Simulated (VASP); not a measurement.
# Sb (Fd-3m) in VASP: electric field gradients with PBEsol

Aim: the electric field gradients of Sb with PBEsol.

Program: VASP 6.6.1. These are calculated values, not measurements. Logs are shortened: lines on timing, memory, paths and dates and some standing lists are left out, and cuts for length are marked.

## Step 1: The cell of the first run

Symmetry: Fd-3m, No. 227, cubic system. Conventional cell: a = 6.989 Å, b = 6.989 Å, c = 6.989 Å, α = 90.00°, β = 90.00°, γ = 90.00°. Within 4.0 Å of Sb (site symmetry -43m) lie 4 Sb at 3.03 Å.

This isn't the form of Sb at room conditions, which is rhombohedral.

## Step 2: Electric field gradients, PBEsol

Contents of INCAR:

```
PREC = Accurate ; ENCUT = 520
EDIFF = 1E-8 ; ISMEAR = -1
SIGMA = 0.05 ; LREAL = False
LASPH = True ; NELM = 80
ALGO = Normal ; ISIF = 2
LWAVE = False ; LCHARG = False
GGA = PS ; LEFG = True
NBANDS = 12
```

Contents of KPOINTS:

```
Automatic mesh
0
Gamma
  10 10 10
```

Contents of POSCAR:

```
Sb
1.0
    0.0000000000      3.4945307669      3.4945307669
    3.4945307669      0.0000000000      3.4945307669
    3.4945307669      3.4945307669      0.0000000000
Sb
2
Direct
    0.0000000000      0.0000000000      0.0000000000
    0.2500000000      0.2500000000      0.2500000000
```

Potentials or basis: VASP PAW PBE potentials, release 64 (Sb).

Started as:

```sh
$ cat potpaw_PBE.64/Sb/POTCAR > POTCAR
$ mpirun -np 1 vasp_std > vasp.out
```

OUTCAR:

```text
PREC = Accurate
   ENCUT = 520
   EDIFF = 1E-8
   ISMEAR = -1
   LREAL = False
   LASPH = True
   NELM = 80
   ISIF = 2
   GGA = PS

 ion  position               nearest neighbor table
   1  0.000  0.000  0.000-   2 3.03   2 3.03   2 3.03   2 3.03
   2  0.250  0.250  0.250-   1 3.03   1 3.03   1 3.03   1 3.03

  LATTYP: Found a face centered cubic cell.
 ALAT       =     6.9890615338

  Lattice vectors:

 A1 = (   0.0000000000,   3.4945307669,   3.4945307669)
 A2 = (   3.4945307669,   0.0000000000,   3.4945307669)
 A3 = (   3.4945307669,   3.4945307669,   0.0000000000)

Analysis of symmetry for initial positions (statically):
=====================================================================
 Subroutine PRICEL returns:
 Original cell was already a primitive cell.

 Routine SETGRP: Setting up the symmetry group for a
 face centered cubic supercell.

 Subroutine GETGRP returns: Found 48 space group operations
 (whereof 24 operations were pure point group operations)
 out of a pool of 48 trial point group operations.

The static configuration has the point symmetry T_d .
 The point group associated with its full space group is O_h .

Analysis of symmetry for dynamics (positions and initial velocities):
=====================================================================
 Subroutine PRICEL returns:
 Original cell was already a primitive cell.

 Routine SETGRP: Setting up the symmetry group for a
 face centered cubic supercell.

 Subroutine GETGRP returns: Found 48 space group operations
 (whereof 24 operations were pure point group operations)
 out of a pool of 48 trial point group operations.

The dynamic configuration has the point symmetry T_d .
 The point group associated with its full space group is O_h .

 Subroutine INISYM returns: Found 48 space group operations
 (whereof 24 operations are pure point group operations),
 and found     1 'primitive' translations

----------------------------------------------------------------------------------------

                                     Primitive cell

  volume of cell :      85.3486

  direct lattice vectors                    reciprocal lattice vectors
     0.000000000  3.494530767  3.494530767    -0.143080726  0.143080726  0.143080726
     3.494530767  0.000000000  3.494530767     0.143080726 -0.143080726  0.143080726
     3.494530767  3.494530767  0.000000000     0.143080726  0.143080726 -0.143080726

[... 138 lines left out ...]
 Fermi energy:         3.6460697474

 k-point     1 :       0.0000    0.0000    0.0000
  band No.  band energies     occupation
      1      -7.7149      2.00000
      2      -1.6804      2.00000
      3       1.9792      2.00000
      4       1.9792      2.00000
      5       1.9792      2.00000
      6       4.2502      0.00001
      7       4.2502      0.00001
      8       4.2502      0.00001
      9       7.5352      0.00000
     10      10.0708      0.00000
     11      10.0708      0.00000
     12      11.1911      0.00000
[... 331 lines left out ...]
 k-point    24 :       0.4000    0.3000    0.0000
  band No.  band energies     occupation
      1      -6.6016      2.00000
      2      -4.3050      2.00000
      3       0.4636      2.00000
      4       0.6239      2.00000
      5       3.3118      1.99751
      6       3.6246      1.21117
      7       6.7453      0.00000
      8       6.8672      0.00000
      9       8.6451      0.00000
     10      10.5139      0.00000
     11      11.3164      0.00000
     12      12.6502      0.00000

 [... further k-points ...]

------------------------ aborting loop because EDIFF is reached ----------------------------------------

  FORCE on cell =-STRESS in cart. coord.  units (eV):
  Direction    XX          YY          ZZ          XY          YZ          ZX
  --------------------------------------------------------------------------------------
  -------------------------------------------------------------------------------------
  Total       -0.8113984     -0.8113984     -0.8113984     -0.0000000      0.0000000     -0.0000000
  in kB      -15.2316911    -15.2316911    -15.2316911     -0.0000000      0.0000000     -0.0000000
  external PRESSURE =     -15.2316911 kB  Pullay stress =       0.0000000 kB

 VOLUME and BASIS-vectors are now :
 -----------------------------------------------------------------------------
  energy-cutoff  :      520.00
  volume of cell :       85.35
      direct lattice vectors                 reciprocal lattice vectors
     0.000000000  3.494530767  3.494530767    -0.143080726  0.143080726  0.143080726
     3.494530767  0.000000000  3.494530767     0.143080726 -0.143080726  0.143080726
     3.494530767  3.494530767  0.000000000     0.143080726  0.143080726 -0.143080726

 POSITION                                       TOTAL-FORCE (eV/Angst)
 -----------------------------------------------------------------------------------
      0.00000      0.00000      0.00000         0.000000      0.000000      0.000000
      1.74727      1.74727      1.74727        -0.000000     -0.000000     -0.000000
 -----------------------------------------------------------------------------------
    total drift:                               -0.000000      0.000000      0.000000

  FREE ENERGIE OF THE ION-ELECTRON SYSTEM (eV)
  ---------------------------------------------------
  free  energy   TOTEN  =        -8.3101969280 eV

  energy  without entropy=       -8.2967538201  energy(sigma->0) =       -8.30347537

 Electric field gradients (V/A^2)
---------------------------------------------------------------------
 ion       V_xx      V_yy      V_zz      V_xy      V_xz      V_yz
---------------------------------------------------------------------
   1      -0.000    -0.000     0.000    -0.000    -0.000    -0.000
   2      -0.000    -0.000     0.000    -0.000    -0.000    -0.000
---------------------------------------------------------------------

 Electric field gradients after diagonalization (V/A^2)
 (convention: |V_zz| > |V_xx| > |V_yy|)
----------------------------------------------------------------------
 ion       V_xx      V_yy      V_zz     asymmetry (V_yy - V_xx)/ V_zz
----------------------------------------------------------------------
   1       0.000     0.000    -0.000       0.000
   2       0.000     0.000    -0.000       0.000
----------------------------------------------------------------------

           NMR quadrupolar parameters

 Cq : quadrupolar parameter    Cq=e*Q*V_zz/h
 eta: asymmetry parameters     (V_yy - V_xx)/ V_zz
 Q  : nuclear electric quadrupole moment in mb (millibarn)
----------------------------------------------------------------------
 ion       Cq(MHz)       eta       Q (mb)
----------------------------------------------------------------------
   1      -0.000       0.000       1.000
   2      -0.000       0.000       1.000
----------------------------------------------------------------------
```

OSZICAR:

```text
N       E                     dE             d eps       ncg     rms          rms(c)
DAV:   1     0.271841068720E+02    0.27184E+02   -0.31428E+03  1128   0.599E+02
DAV:   2    -0.660158480164E+01   -0.33786E+02   -0.32813E+02  1492   0.970E+01
DAV:   3    -0.832044579281E+01   -0.17189E+01   -0.17084E+01  1380   0.229E+01
DAV:   4    -0.834038478203E+01   -0.19939E-01   -0.19937E-01  1284   0.304E+00
DAV:   5    -0.834077714539E+01   -0.39236E-03   -0.39236E-03  1380   0.463E-01    0.238E+00
DAV:   6    -0.832106615158E+01    0.19711E-01   -0.74208E-03  1220   0.417E-01    0.141E+00
DAV:   7    -0.831002648211E+01    0.11040E-01   -0.17065E-02  1220   0.631E-01    0.521E-02
DAV:   8    -0.831017382534E+01   -0.14734E-03   -0.63139E-04  1224   0.153E-01    0.206E-02
DAV:   9    -0.831019371719E+01   -0.19892E-04   -0.26431E-05  1328   0.318E-02    0.751E-03
DAV:  10    -0.831019597906E+01   -0.22619E-05   -0.25828E-06  1248   0.897E-03    0.415E-03
DAV:  11    -0.831019688976E+01   -0.91070E-06   -0.11482E-06  1240   0.524E-03    0.513E-04
DAV:  12    -0.831019693326E+01   -0.43503E-07   -0.27350E-08  1288   0.987E-04    0.103E-04
DAV:  13    -0.831019692795E+01    0.53076E-08   -0.18224E-09   856   0.229E-04
   1 F= -.83101969E+01 E0= -.83034754E+01  d E =-.134431E-01
```

Run time: 81 s. Hardware: 1 thread of Intel Xeon 8259CL, shared host; peak memory 0.25 GiB.

What came out:

```
Free energy                             : -8.3102 eV
Pressure                                : -1.5 GPa
Band gap on the k mesh                  : zero (bands 5 and 6 overlap by 1.06 eV)
Largest electric field gradient by atom : under 0.05 V/Å² on every atom
```

Levels at points of the mesh, in eV from the Fermi level:
```
           k point  band 2  band 3  band 4  band 5  band 6  band 7  band 8  band 9
(0.00, 0.00, 0.00)   -5.33   -1.67   -1.67   -1.67    0.60    0.60    0.60    3.89
(0.50, 0.00, 0.00)   -7.97   -2.43   -2.43   -2.17    1.64    1.64    4.02    5.56
(0.50, 0.50, 0.00)   -9.22   -3.27   -3.27   -0.40   -0.40    4.21    4.21    6.14
```

Caveat: the PAW data sets were made with another functional, which shifts forces and pressure a little; spin-orbit coupling is left out, which moves the levels of the heavy elements.
